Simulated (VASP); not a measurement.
# Ir2Pt (P6/mmm) in VASP: single point with PBE

Aim: the single point of Ir2Pt with PBE.

Program: VASP 6.6.1. These are calculated values, not measurements. Logs are shortened: lines on timing, memory, paths and dates and some standing lists are left out, and cuts for length are marked.

### Step 1. The cell of the first run

It takes space group P6/mmm (No. 191, hexagonal). The conventional cell has a = 4.392 Å, b = 4.392 Å, c = 2.759 Å, α = 90.00°, β = 90.00°, γ = 120.00°. Ir (site symmetry -6m2) has 5 Ir at 2.54 to 2.76 Å and 6 Pt at 2.89 Å within 3.3 Å. Within 3.6 Å of Pt (site symmetry 6/mmm) lie 2 Pt at 2.76 Å and 12 Ir at 2.89 Å.

### Step 2. Single point, PBE

File INCAR:

```
PREC = Accurate ; ENCUT = 500
EDIFF = 1E-6 ; ISMEAR = 0
SIGMA = 0.1 ; LREAL = False
LASPH = True ; NELM = 120
ALGO = Normal ; ISIF = 2
LWAVE = False ; LCHARG = False
GGA = PE ; NBANDS = 21
GGA_COMPAT = False
```

File KPOINTS:

```
Automatic mesh
0
Gamma
  6 6 6
```

File POSCAR:

```
Ir2Pt
1.0
    4.3919990958      0.0000000001      0.0000000000
   -2.1959995480      3.8035827903      0.0000000000
    0.0000000000      0.0000000000      2.7592231754
Ir Pt
2 1
Direct
    0.3333333333      0.6666666667      0.5000000000
    0.6666666667      0.3333333333      0.5000000000
    0.0000000000      0.0000000000      0.0000000000
```

Potentials or basis: VASP PAW PBE potentials, release 64 (Ir, Pt).

Launch:

```
cat potpaw_PBE.64/Ir/POTCAR potpaw_PBE.64/Pt/POTCAR > POTCAR
mpirun -np 1 vasp_std > vasp.out
```

OUTCAR:

```text
PREC = Accurate
   ENCUT = 500
   EDIFF = 1E-6
   ISMEAR = 0
   LREAL = False
   LASPH = True
   NELM = 120
   ISIF = 2
   GGA = PE

 ion  position               nearest neighbor table
   1  0.333  0.667  0.500-   2 2.54   2 2.54   2 2.54   3 2.89   3 2.89   3 2.89   3 2.89   3 2.89
                             3 2.89
   2  0.667  0.333  0.500-   1 2.54   1 2.54   1 2.54   3 2.89   3 2.89   3 2.89   3 2.89   3 2.89
                             3 2.89
   3  0.000  0.000  0.000-   1 2.89   2 2.89   1 2.89   2 2.89   1 2.89   1 2.89   2 2.89   2 2.89
                             2 2.89   2 2.89   1 2.89   1 2.89

  LATTYP: Found a hexagonal cell.
 ALAT       =     4.3919990958
 C/A-ratio  =     0.6282385573

  Lattice vectors:

 A1 = (   4.3919990958,   0.0000000001,   0.0000000000)
 A2 = (  -2.1959995480,   3.8035827903,   0.0000000000)
 A3 = (   0.0000000000,   0.0000000000,   2.7592231754)

Analysis of symmetry for initial positions (statically):
=====================================================================
 Subroutine PRICEL returns:
 Original cell was already a primitive cell.

 Routine SETGRP: Setting up the symmetry group for a
 hexagonal supercell.

 Subroutine GETGRP returns: Found 24 space group operations
 (whereof 24 operations were pure point group operations)
 out of a pool of 24 trial point group operations.

The static configuration has the point symmetry D_6h.

Analysis of symmetry for dynamics (positions and initial velocities):
=====================================================================
 Subroutine PRICEL returns:
 Original cell was already a primitive cell.

 Routine SETGRP: Setting up the symmetry group for a
 hexagonal supercell.

 Subroutine GETGRP returns: Found 24 space group operations
 (whereof 24 operations were pure point group operations)
 out of a pool of 24 trial point group operations.

The dynamic configuration has the point symmetry D_6h.

 Subroutine INISYM returns: Found 24 space group operations
 (whereof 24 operations are pure point group operations),
 and found     1 'primitive' translations

----------------------------------------------------------------------------------------

                                     Primitive cell

  volume of cell :      46.0937

  direct lattice vectors                    reciprocal lattice vectors
[... 86 lines left out ...]
   LASPH  =      T    aspherical Exc in radial PAW
   ENCUT  =  500.0 eV  36.75 Ry    6.06 a.u.   8.01  8.01  5.03*2*pi/ulx,y,z
   NELM   =    120;   NELMIN=  2; NELMDL= -5     # of ELM steps
   EDIFF  = 0.1E-05   stopping-criterion for ELM
   LREAL  =      F    real-space projection
   EDIFFG = 0.1E-04   stopping-criterion for IOM
   NSW    =      0    number of steps for IOM
   IBRION =     -1    ionic relax: 0-MD 1-quasi-New 2-CG
   NFREE  =      0    steps in history (QN), initial steepest desc. (CG)
   ISIF   =      2    stress and relaxation
   ISYM   =      2    0-nonsym 1-usesym 2-fastsym
   POTIM  = 0.5000    time-step for ionic-motion
   TEBEG  =    0.0;   TEEND  =   0.0 temperature during run
   PSTRESS=    0.0 pullay stress
   NELECT =      28.0000    total number of electrons
   NUPDOWN=      -1.0000    fix difference up-down
   EMIN   =  10.00;   EMAX   =-10.00  energy-range for DOS
   EFERMI =   0.00;   METHOD = LEGACY
   ISMEAR =     0;   SIGMA  =   0.10  broadening in eV -4-tet -1-fermi 0-gaus
   EFERMI_NEDOS =   21; number of points for ismear=-14 and -15
   IALGO  =     38    algorithm
   IMIX   =      4    mixing-type and parameters
     AMIX     =   0.40;   BMIX     =  1.00
     AMIX_MAG =   1.60;   BMIX_MAG =  1.00
  volume/ion in A,a.u.               =      15.36       103.69
  Fermi-wavevector in a.u.,A,eV,Ry     =   1.386480  2.620067 26.154834  1.922326
  Thomas-Fermi vector in A             =   2.510792
   LORBIT       =      0    0 simple, 1 ext, 2 COOP (PROOUT), +10 PAW based schemes
   GGA     = PE    functional components
   LHFCALC =     F    Hartree Fock is set to
   AEXX    =    0.0000 exact exchange contribution
   IVDW    =     0    specifies the selected vdW correction
   LEPSILON=     F    determine dielectric tensor
   LRPA    =     F    only Hartree local field effects (RPA)
 non-spin polarized calculation
 Gauss-broadening in eV      SIGMA  =   0.10
  energy-cutoff  :      500.00
  volume of cell :       46.09
 maximum number of plane-waves:      1203
   NGX = 17   NGY = 17   NGZ = 11

 number of electron      28.0000001 magnetization

 Free energy of the ion-electron system (eV)
  ---------------------------------------------------
  ext. energy  EPLUGINS =         0.00000000
  ---------------------------------------------------
  free energy    TOTEN  =       -22.84044546 eV

  energy without entropy =      -22.81132241  energy(sigma->0) =      -22.82588393

 E-fermi :   9.6732     XC(G=0): -13.4375

 val. band max:        9.6730837209   @ k =   0.1667   0.1667   0.3333
 cond. band min:       9.6775554634   @ k =   0.5000  -0.0000   0.0000
 fundamental gap:      0.0044717425
 Fermi energy:         9.6731617906

 k-point     1 :       0.0000    0.0000    0.0000
  band No.  band energies     occupation
      1      -0.5118      2.00000
      2       3.1701      2.00000
      3       5.3361      2.00000
      4       5.3361      2.00000
      5       5.5179      2.00000
      6       5.5411      2.00000
[... 565 lines left out ...]
     20      17.3527      0.00000
     21      18.6974      0.00000

 [... further k-points ...]

------------------------ aborting loop because EDIFF is reached ----------------------------------------

  FORCE on cell =-STRESS in cart. coord.  units (eV):
  Direction    XX          YY          ZZ          XY          YZ          ZX
  --------------------------------------------------------------------------------------
  -------------------------------------------------------------------------------------
  Total        0.0360839      0.0360839     -0.0167535     -0.0000000      0.0000000      0.0000000
  in kB        1.2542426      1.2542426     -0.5823365     -0.0000000      0.0000000      0.0000000
  external PRESSURE =       0.6420496 kB  Pullay stress =       0.0000000 kB

 VOLUME and BASIS-vectors are now :
 -----------------------------------------------------------------------------
  energy-cutoff  :      500.00
  volume of cell :       46.09
      direct lattice vectors                 reciprocal lattice vectors
     4.391999096  0.000000000  0.000000000     0.227686750  0.131455006  0.000000000
    -2.195999548  3.803582790  0.000000000    -0.000000000  0.262910013  0.000000000
     0.000000000  0.000000000  2.759223175     0.000000000  0.000000000  0.362420847

 POSITION                                       TOTAL-FORCE (eV/Angst)
 -----------------------------------------------------------------------------------
     -0.00000      2.53572      1.37961        -0.000000      0.000000      0.000000
      2.19600      1.26786      1.37961         0.000000     -0.000000     -0.000000
      0.00000      0.00000      0.00000         0.000000     -0.000000      0.000000
 -----------------------------------------------------------------------------------
    total drift:                               -0.000000      0.000000      0.000000

  FREE ENERGIE OF THE ION-ELECTRON SYSTEM (eV)
  ---------------------------------------------------
  free  energy   TOTEN  =       -22.8404454579 eV

  energy  without entropy=      -22.8113224064  energy(sigma->0) =      -22.82588393
```

stdout:

```text
POSCAR found type information on POSCAR IrPt
 POSCAR found :  2 types and       3 ions
 scaLAPACK will be used
 LDA part: xc-table for (Slater+PW92), standard interpolation
 POSCAR, INCAR and KPOINTS ok, starting setup
 FFT: planning ... GRIDC
 FFT: planning ... GRID_SOFT
 FFT: planning ... GRID
 WAVECAR not read
 entering main loop
```

Wall time 13 s (1 thread of Intel Xeon 8481C, shared host); peak memory 0.17 GiB.

Results:

```yaml
Free_energy: -22.8404 eV
Pressure: 0.1 GPa
Band_gap_on_the_k_mesh: zero (bands 14 and 15 overlap by 1.55 eV)
```

Levels at points of the mesh, in eV from the Fermi level:
```csv
k point,band 11,band 12,band 13,band 14,band 15,band 16,band 17,band 18
"(0.00, 0.00, 0.00)",-2.40,-2.40,-1.91,-1.91,0.87,0.87,5.45,7.37
"(0.50, 0.00, 0.00)",-1.68,-1.03,-0.34,0.00,0.02,0.36,0.53,0.92
"(0.00, 0.00, 0.50)",-0.56,-0.56,0.29,0.29,1.61,1.99,2.83,8.08
"(0.50, 0.00, 0.50)",-1.77,-0.33,-0.09,0.06,1.51,2.11,3.07,5.37
```

Caveat: the k points lie up to 0.38 Å⁻¹ apart, too coarse for converged energies and pressures of a metal; spin-orbit coupling is left out, which moves the levels of the heavy elements.
